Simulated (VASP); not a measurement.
# BaZrO3 (Pm-3m) in VASP: single point with PBE

Aim: the single point of BaZrO3 with PBE.

Everything below comes from runs of VASP 6.6.1. Logs are shortened: lines on timing, memory, paths and dates and some standing lists are left out, and cuts for length are marked.

**1. The cell of the first run**

Symmetry: Pm-3m, No. 221, cubic system. The conventional cell has a = 4.227 Å, b = 4.227 Å, c = 4.227 Å, α = 90.00°, β = 90.00°, γ = 90.00°. Within 3.9 Å of Ba (site symmetry m-3m) lie 12 O at 2.99 Å and 8 Zr at 3.66 Å. Zr (site symmetry m-3m) has 6 O at 2.11 Å within 2.8 Å. Within 2.8 Å of O (site symmetry 4/mmm) lie 2 Zr at 2.11 Å.

**2. Single point, PBE**

INCAR reads:

```
SYSTEM = BaZrO3
ALGO = Normal
EDIFF = 1E-6
ENCUT = 600
GGA = PE
GGA_COMPAT = .FALSE.
ISIF = 2
ISMEAR = 0
LASPH = .TRUE.
LCHARG = .FALSE.
LREAL = .FALSE.
LWAVE = .FALSE.
NBANDS = 28
NELM = 120
PREC = Accurate
SIGMA = 0.1
```

KPOINTS reads:

```
k-points
0
G
  4 4 4
  0 0 0
```

POSCAR reads:

```
BaZrO3
1.0
    4.2266940005      0.0000000000      0.0000000000
    0.0000000000      4.2266940005      0.0000000000
    0.0000000000      0.0000000000      4.2266940005
Ba Zr O
1 1 3
Direct
    0.0000000000      0.0000000000      0.0000000000
    0.5000000000      0.5000000000      0.5000000000
    0.0000000000      0.5000000000      0.5000000000
    0.5000000000      0.0000000000      0.5000000000
    0.5000000000      0.5000000000      0.0000000000
```

Potentials or basis: VASP PAW PBE potentials, release 64 (Ba_sv, Zr_sv, O).

On the command line:

```console
$ cat potpaw_PBE.64/Ba_sv/POTCAR potpaw_PBE.64/Zr_sv/POTCAR potpaw_PBE.64/O/POTCAR > POTCAR
$ mpirun -np 1 vasp_std > vasp.out
```

OUTCAR:

```text
SYSTEM = BaZrO3
   EDIFF = 1E-6
   ENCUT = 600
   GGA = PE
   ISIF = 2
   ISMEAR = 0
   LASPH = .TRUE.
   LREAL = .FALSE.
   NELM = 120
   PREC = Accurate

 ion  position               nearest neighbor table
   1  0.000  0.000  0.000-   3 2.99   4 2.99   5 2.99   3 2.99   4 2.99   3 2.99   5 2.99   3 2.99
                             4 2.99   5 2.99   4 2.99   5 2.99   2 3.66   2 3.66   2 3.66   2 3.66
   2  0.500  0.500  0.500-   3 2.11   4 2.11   5 2.11   5 2.11   4 2.11   3 2.11   1 3.66   1 3.66
                             1 3.66   1 3.66   1 3.66   1 3.66   1 3.66   1 3.66
   3  0.000  0.500  0.500-   2 2.11   2 2.11   1 2.99   1 2.99   1 2.99   1 2.99
   4  0.500  0.000  0.500-   2 2.11   2 2.11   1 2.99   1 2.99   1 2.99   1 2.99
   5  0.500  0.500  0.000-   2 2.11   2 2.11   1 2.99   1 2.99   1 2.99   1 2.99

  LATTYP: Found a simple cubic cell.
 ALAT       =     4.2266940005

  Lattice vectors:

 A1 = (   4.2266940005,   0.0000000000,   0.0000000000)
 A2 = (   0.0000000000,   4.2266940005,   0.0000000000)
 A3 = (   0.0000000000,   0.0000000000,   4.2266940005)

Analysis of symmetry for initial positions (statically):
=====================================================================
 Subroutine PRICEL returns:
 Original cell was already a primitive cell.

 Routine SETGRP: Setting up the symmetry group for a
 simple cubic supercell.

 Subroutine GETGRP returns: Found 48 space group operations
 (whereof 48 operations were pure point group operations)
 out of a pool of 48 trial point group operations.

The static configuration has the point symmetry O_h .

Analysis of symmetry for dynamics (positions and initial velocities):
=====================================================================
 Subroutine PRICEL returns:
 Original cell was already a primitive cell.

 Routine SETGRP: Setting up the symmetry group for a
 simple cubic supercell.

 Subroutine GETGRP returns: Found 48 space group operations
 (whereof 48 operations were pure point group operations)
 out of a pool of 48 trial point group operations.

The dynamic configuration has the point symmetry O_h .

 Subroutine INISYM returns: Found 48 space group operations
 (whereof 48 operations are pure point group operations),
 and found     1 'primitive' translations

----------------------------------------------------------------------------------------

                                     Primitive cell

  volume of cell :      75.5096

  direct lattice vectors                    reciprocal lattice vectors
     4.226694001  0.000000000  0.000000000     0.236591530  0.000000000  0.000000000
     0.000000000  4.226694001  0.000000000     0.000000000  0.236591530  0.000000000
     0.000000000  0.000000000  4.226694001     0.000000000  0.000000000  0.236591530

  length of vectors
     4.226694001  4.226694001  4.226694001     0.236591530  0.236591530  0.236591530

  position of ions in fractional coordinates (direct lattice)
     0.000000000  0.000000000  0.000000000
     0.500000000  0.500000000  0.500000000
     0.000000000  0.500000000  0.500000000
     0.500000000  0.000000000  0.500000000
     0.500000000  0.500000000  0.000000000

  ion indices of the primitive-cell ions
   primitive index   ion index
                 1           1
                 2           2
                 3           3
                 4           4
                 5           5

----------------------------------------------------------------------------------------

 KPOINTS: k-points

Automatic generation of k-mesh.
 Grid dimensions read from file:
 generate k-points for:    4    4    4

 Generating k-lattice:

  Cartesian coordinates                     Fractional coordinates (reciprocal lattice)
     0.059147882  0.000000000  0.000000000     0.250000000  0.000000000  0.000000000
     0.000000000  0.059147882  0.000000000     0.000000000  0.250000000  0.000000000
     0.000000000  0.000000000  0.059147882     0.000000000  0.000000000  0.250000000

  Length of vectors
     0.059147882  0.059147882  0.059147882

  Shift w.r.t. Gamma in fractional coordinates (k-lattice)
     0.000000000  0.000000000  0.000000000

 Subroutine IBZKPT returns following result:
 ===========================================

 Found     10 irreducible k-points:

 Following reciprocal coordinates:
            Coordinates               Weight
  0.000000  0.000000  0.000000      1.000000
  0.250000  0.000000  0.000000      6.000000
  0.500000  0.000000  0.000000      3.000000
  0.250000  0.250000  0.000000     12.000000
  0.500000  0.250000  0.000000     12.000000
  0.500000  0.500000  0.000000      3.000000
  0.250000  0.250000  0.250000      8.000000
  0.500000  0.250000  0.250000     12.000000
  0.500000  0.500000  0.250000      6.000000
  0.500000  0.500000  0.500000      1.000000
   k-points           NKPTS =     10   k-points in BZ     NKDIM =     10   number of bands    NBANDS=     28
   number of dos      NEDOS =    301   number of ions     NIONS =      5
   total plane-waves  NPLWV =  46656
   dimension x,y,z NGX =    36 NGY =   36 NGZ =   36
   dimension x,y,z NGXF=    72 NGYF=   72 NGZF=   72
   ions per type =               1   1   3
   NGX,Y,Z   is equivalent  to a cutoff of  14.16, 14.16, 14.16 a.u.
   NGXF,Y,Z  is equivalent  to a cutoff of  28.32, 28.32, 28.32 a.u.
 SYSTEM =  BaZrO3
   PREC   = accura    normal or accurate (medium, high low for compatibility)
   ISTART =      0    job   : 0-new  1-cont  2-samecut
   ICHARG =      2    charge: 1-file 2-atom 10-const
   ISPIN  =      1    spin polarized calculation?
   LNONCOLLINEAR =      F non collinear calculations
   LSORBIT =      F    spin-orbit coupling
   LASPH  =      T    aspherical Exc in radial PAW
   ENCUT  =  600.0 eV  44.10 Ry    6.64 a.u.   8.44  8.44  8.44*2*pi/ulx,y,z
   NELM   =    120;   NELMIN=  2; NELMDL= -5     # of ELM steps
   EDIFF  = 0.1E-05   stopping-criterion for ELM
   LREAL  =      F    real-space projection
   EDIFFG = 0.1E-04   stopping-criterion for IOM
   NSW    =      0    number of steps for IOM
   IBRION =     -1    ionic relax: 0-MD 1-quasi-New 2-CG
   NFREE  =      0    steps in history (QN), initial steepest desc. (CG)
   ISIF   =      2    stress and relaxation
   ISYM   =      2    0-nonsym 1-usesym 2-fastsym
   POTIM  = 0.5000    time-step for ionic-motion
   TEBEG  =    0.0;   TEEND  =   0.0 temperature during run
   PSTRESS=    0.0 pullay stress
   NELECT =      40.0000    total number of electrons
   NUPDOWN=      -1.0000    fix difference up-down
   EMIN   =  10.00;   EMAX   =-10.00  energy-range for DOS
   EFERMI =   0.00;   METHOD = LEGACY
   ISMEAR =     0;   SIGMA  =   0.10  broadening in eV -4-tet -1-fermi 0-gaus
   EFERMI_NEDOS =   21; number of points for ismear=-14 and -15
   IALGO  =     38    algorithm
   IMIX   =      4    mixing-type and parameters
     AMIX     =   0.40;   BMIX     =  1.00
     AMIX_MAG =   1.60;   BMIX_MAG =  1.00
  volume/ion in A,a.u.               =      15.10       101.91
  Fermi-wavevector in a.u.,A,eV,Ry     =   1.324628  2.503184 23.873327  1.754640
  Thomas-Fermi vector in A             =   2.454149
   LORBIT       =      0    0 simple, 1 ext, 2 COOP (PROOUT), +10 PAW based schemes
   GGA     = PE    functional components
   LHFCALC =     F    Hartree Fock is set to
   AEXX    =    0.0000 exact exchange contribution
   IVDW    =     0    specifies the selected vdW correction
   LEPSILON=     F    determine dielectric tensor
   LRPA    =     F    only Hartree local field effects (RPA)
 non-spin polarized calculation
 Gauss-broadening in eV      SIGMA  =   0.10
  energy-cutoff  :      600.00
  volume of cell :       75.51
 maximum number of plane-waves:      2560
 NGX is ok and might be reduce to    36
   NGX = 17   NGY = 17   NGZ = 17

 number of electron      40.0000022 magnetization

 Free energy of the ion-electron system (eV)
  ---------------------------------------------------
  ext. energy  EPLUGINS =         0.00000000
  ---------------------------------------------------
  free energy    TOTEN  =       -41.72104542 eV

  energy without entropy =      -41.72104542  energy(sigma->0) =      -41.72104542

 E-fermi :   4.0907     XC(G=0): -10.6442

 val. band max:        3.6126879163   @ k =   0.5000   0.5000   0.5000
 cond. band min:       6.7405866576   @ k =   0.0000   0.0000   0.0000
 fundamental gap:      3.1278987414
 Fermi energy:         4.0907283846

 k-point     1 :       0.0000    0.0000    0.0000
  band No.  band energies     occupation
      1     -43.5743      2.00000
      2     -21.7823      2.00000
      3     -21.7014      2.00000
      4     -21.7014      2.00000
      5     -21.7014      2.00000
      6     -12.7148      2.00000
[... 20 lines left out ...]
     27      10.7887      0.00000
     28      10.7887      0.00000

 k-point     2 :       0.2500    0.0000    0.0000
  band No.  band energies     occupation
      1     -43.5728      2.00000
      2     -21.9345      2.00000
      3     -21.6984      2.00000
      4     -21.6984      2.00000
      5     -21.6335      2.00000
      6     -12.7541      2.00000
[... 20 lines left out ...]
     27      10.7877      0.00000
     28      11.3747      0.00000

 k-point     3 :       0.5000    0.0000    0.0000
  band No.  band energies     occupation
      1     -43.5714      2.00000
      2     -22.0494      2.00000
      3     -21.6954      2.00000
      4     -21.6954      2.00000
      5     -21.5978      2.00000
      6     -12.8566      2.00000
[... 20 lines left out ...]
     27      10.8202      0.00000
     28      11.9661      0.00000

 k-point     4 :       0.2500    0.2500    0.0000
  band No.  band energies     occupation
      1     -43.5714      2.00000
      2     -21.9255      2.00000
      3     -21.8108      2.00000
      4     -21.6955      2.00000
      5     -21.6194      2.00000
      6     -12.6425      2.00000
[... 144 lines left out ...]
     27      11.0982      0.00000
     28      12.2203      0.00000

 k-point     9 :       0.5000    0.5000    0.2500
  band No.  band energies     occupation
      1     -43.5672      2.00000
      2     -21.9114      2.00000
      3     -21.9114      2.00000
      4     -21.8013      2.00000
      5     -21.6841      2.00000
      6     -12.0789      2.00000
[... 20 lines left out ...]
     27      11.5745      0.00000
     28      12.8257      0.00000

 k-point    10 :       0.5000    0.5000    0.5000
  band No.  band energies     occupation
      1     -43.5657      2.00000
      2     -21.9073      2.00000
      3     -21.9073      2.00000
      4     -21.9073      2.00000
      5     -21.6681      2.00000
      6     -11.5733      2.00000
[... 20 lines left out ...]
     27      12.5903      0.00000
     28      12.5903      0.00000

------------------------ aborting loop because EDIFF is reached ----------------------------------------

  FORCE on cell =-STRESS in cart. coord.  units (eV):
  Direction    XX          YY          ZZ          XY          YZ          ZX
  --------------------------------------------------------------------------------------
  -------------------------------------------------------------------------------------
  Total        0.4071368      0.4071368      0.4071368      0.0000000      0.0000000      0.0000000
  in kB        8.6387034      8.6387034      8.6387034      0.0000000      0.0000000      0.0000000
  external PRESSURE =       8.6387034 kB  Pullay stress =       0.0000000 kB

 VOLUME and BASIS-vectors are now :
 -----------------------------------------------------------------------------
  energy-cutoff  :      600.00
  volume of cell :       75.51
      direct lattice vectors                 reciprocal lattice vectors
     4.226694001  0.000000000  0.000000000     0.236591530  0.000000000  0.000000000
     0.000000000  4.226694001  0.000000000     0.000000000  0.236591530  0.000000000
     0.000000000  0.000000000  4.226694001     0.000000000  0.000000000  0.236591530

 POSITION                                       TOTAL-FORCE (eV/Angst)
 -----------------------------------------------------------------------------------
      0.00000      0.00000      0.00000         0.000000      0.000000      0.000000
      2.11335      2.11335      2.11335         0.000000      0.000000      0.000000
      0.00000      2.11335      2.11335         0.000000      0.000000      0.000000
      2.11335      0.00000      2.11335         0.000000      0.000000      0.000000
      2.11335      2.11335      0.00000         0.000000      0.000000      0.000000
 -----------------------------------------------------------------------------------
    total drift:                                0.000000      0.000000      0.000000

  FREE ENERGIE OF THE ION-ELECTRON SYSTEM (eV)
  ---------------------------------------------------
  free  energy   TOTEN  =       -41.7210454178 eV

  energy  without entropy=      -41.7210454178  energy(sigma->0) =      -41.72104542
```

It took 24 s on 1 thread of Intel Xeon 8481C, shared host; peak memory 0.21 GiB.

Results:

* Free energy: -41.7210 eV
* Pressure: 0.9 GPa
* Band gap on the k mesh: 3.13 eV (least direct gap 3.38 eV)

Caveat: spin-orbit coupling is left out, which moves the levels of the heavy elements. A hybrid or GW would open this gap; PBE tends to underestimate it.
